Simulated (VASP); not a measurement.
Ti24HO48 (a cell with a defect): single point with PBE

Ti24HO48 (a cell with a defect):

```
Ti O H
1.0
     0.00000   -9.28663    0.00000
    -9.28663    0.00000    0.00000
     4.64332    4.64332   -8.89160
Ti O H
24 48 1
Direct
  0.41466 0.40356 0.33182
  0.24701 0.26092 0.00319
  0.08027 0.09193 0.66349
  0.91785 0.43193 0.34035
  0.75982 0.26634 0.00764
  0.58496 0.09162 0.65893
  0.40752 0.92614 0.32792
  0.25745 0.74536 0.00299
  0.08117 0.57862 0.66621
  0.91883 0.90502 0.33515
  0.74057 0.75231 0.99834
  0.58596 0.58907 0.66857
  0.24280 0.25501 0.49577
  0.06740 0.07708 0.16086
  0.93565 0.91889 0.83464
  0.75467 0.24731 0.49595
  0.59490 0.08847 0.16438
  0.39127 0.91745 0.83231
  0.26599 0.75191 0.50246
  0.08881 0.58752 0.16860
  0.91036 0.42701 0.83337
  0.74132 0.75472 0.50508
  0.58161 0.58726 0.17289
  0.42024 0.41173 0.83255
  0.40197 0.40053 0.49982
  0.23682 0.23638 0.16656
  0.07203 0.06825 0.83330
  0.90276 0.40166 0.49960
  0.73785 0.23508 0.16559
  0.58110 0.04869 0.83343
  0.40557 0.90267 0.50076
  0.23644 0.73529 0.16703
  0.06852 0.56768 0.83326
  0.90340 0.90285 0.50023
  0.73552 0.73364 0.16667
  0.56944 0.56744 0.83364
  0.73542 0.43192 0.66655
  0.57022 0.26423 0.33367
  0.40331 0.09883 0.99985
  0.23654 0.42987 0.66696
  0.06952 0.26407 0.33377
  0.90406 0.09809 0.99890
  0.73849 0.93296 0.66771
  0.56973 0.76269 0.33287
  0.40321 0.59640 0.99999
  0.23664 0.93215 0.66645
  0.06956 0.76356 0.33273
  0.90288 0.59828 0.00064
  0.26417 0.56957 0.33339
  0.09673 0.40293 0.00025
  0.92973 0.23590 0.66611
  0.76418 0.56773 0.33253
  0.59765 0.39608 0.99739
  0.43337 0.23237 0.66928
  0.26432 0.06889 0.33406
  0.09733 0.90161 0.00095
  0.93045 0.73381 0.66621
  0.76350 0.06959 0.33300
  0.59400 0.90011 0.00048
  0.42758 0.73364 0.66690
  0.59688 0.59901 0.50113
  0.43093 0.43109 0.16685
  0.26375 0.26575 0.83327
  0.09664 0.59727 0.50147
  0.93377 0.43239 0.16860
  0.76273 0.26396 0.83325
  0.59805 0.09733 0.49819
  0.42819 0.92891 0.16553
  0.26043 0.76251 0.83340
  0.09685 0.09722 0.49925
  0.92883 0.93112 0.16615
  0.75786 0.76927 0.83348
  0.64834 0.96637 0.83368
```

```json
{
  "Program": "VASP 6.6.1",
  "Task": "single point",
  "Functional": "PBE",
  "Potentials or basis": "VASP PAW PBE potentials, release 64 (Ti_sv, O, H)",
  "Cutoff": "520 eV",
  "k mesh": "2 × 2 × 2",
  "Occupations": "gaussian, width 0.02 eV",
  "Spin": "no spin polarisation"
}
```

```
Largest force : 0.097 eV/Å
```

Forces on the atoms (eV/Å):
```
Ti  -0.033 -0.008 -0.019
Ti   0.022 -0.009  0.027
Ti   0.015 -0.006 -0.021
Ti   0.057 -0.018  0.043
Ti   0.055  0.010  0.040
Ti   0.060  0.011 -0.041
Ti   0.040 -0.028 -0.033
Ti   0.000  0.017  0.013
Ti   0.000  0.005 -0.004
Ti  -0.029  0.005  0.011
Ti   0.003 -0.026 -0.014
Ti   0.021  0.007  0.000
Ti   0.023 -0.004 -0.035
Ti  -0.022 -0.025 -0.015
Ti   0.000  0.054 -0.003
Ti   0.003  0.020 -0.032
Ti   0.013  0.029 -0.013
Ti   0.000 -0.063 -0.004
Ti  -0.006  0.033  0.010
Ti   0.008  0.011  0.010
Ti   0.032 -0.024  0.002
Ti   0.008 -0.029  0.002
Ti   0.026 -0.007  0.041
Ti  -0.018  0.011 -0.004
O    0.013  0.013 -0.020
O    0.040  0.043  0.024
O   -0.022 -0.021  0.001
O    0.017  0.013  0.004
O   -0.008 -0.010 -0.008
O   -0.050  0.042 -0.002
O    0.006  0.004  0.012
O    0.018  0.011  0.000
O    0.011  0.011 -0.005
O    0.044  0.045 -0.019
O    0.029  0.032  0.005
O    0.025  0.022  0.013
O   -0.016  0.020  0.019
O   -0.006  0.003  0.006
O   -0.042  0.036 -0.024
O   -0.022  0.022 -0.009
O   -0.041  0.038  0.019
O   -0.033  0.034  0.018
O   -0.022  0.029 -0.018
O   -0.046  0.040 -0.007
O   -0.012  0.009  0.004
O   -0.035  0.032  0.031
O   -0.001 -0.002 -0.012
O   -0.031  0.031 -0.010
O    0.033 -0.034  0.009
O    0.005 -0.004  0.013
O    0.003  0.001 -0.019
O   -0.015  0.012 -0.015
O   -0.003  0.010 -0.021
O   -0.002  0.013  0.025
O   -0.019  0.018  0.014
O    0.051 -0.046 -0.019
O    0.038 -0.029  0.029
O    0.039 -0.035  0.009
O   -0.001  0.000  0.030
O    0.020 -0.019 -0.037
O   -0.016 -0.013  0.016
O   -0.026 -0.025 -0.013
O   -0.016 -0.014 -0.007
O   -0.045 -0.046 -0.026
O   -0.033 -0.033 -0.027
O   -0.033 -0.028  0.000
O   -0.036 -0.039  0.036
O   -0.047 -0.046  0.011
O    0.008  0.004  0.002
O   -0.032 -0.029  0.018
O   -0.002  0.005 -0.004
O   -0.045 -0.029 -0.005
H    0.079 -0.056  0.000
```

Levels at points of the mesh, in eV from the Fermi level:
```
           k point  band 286  band 287  band 288  band 289  band 290  band 291
(0.00, 0.00, 0.00)     -0.71     -0.67     -0.18      1.75      1.80      1.82
(0.50, 0.00, 0.00)     -0.68     -0.46     -0.42      2.01      2.04      2.06
(0.00, 0.50, 0.50)     -0.67     -0.43     -0.41      1.96      2.02      2.06
(0.50, 0.00, 0.50)     -0.67     -0.46     -0.42      2.00      2.03      2.06
(0.00, 0.50, 0.00)     -0.67     -0.44     -0.41      1.96      2.02      2.05
(0.50, 0.50, 0.00)     -0.77     -0.60     -0.58      1.81      1.85      1.92
(0.50, 0.50, 0.50)     -0.76     -0.62     -0.55      1.83      1.86      1.93
(0.00, 0.00, 0.50)     -0.82     -0.36     -0.32      2.01      2.06      2.06
```

Run time: 9.3 min on 1 × NVIDIA H100 80GB with 1 thread of AMD EPYC 7R13 Processor (Zen 3), with other jobs on the host, peak memory 2.5 GiB.

Caveat: the cell carries a net charge on a neutralising background, which shifts energy and pressure; the cell is charged against a uniform background, so pressure and absolute levels hang on convention.
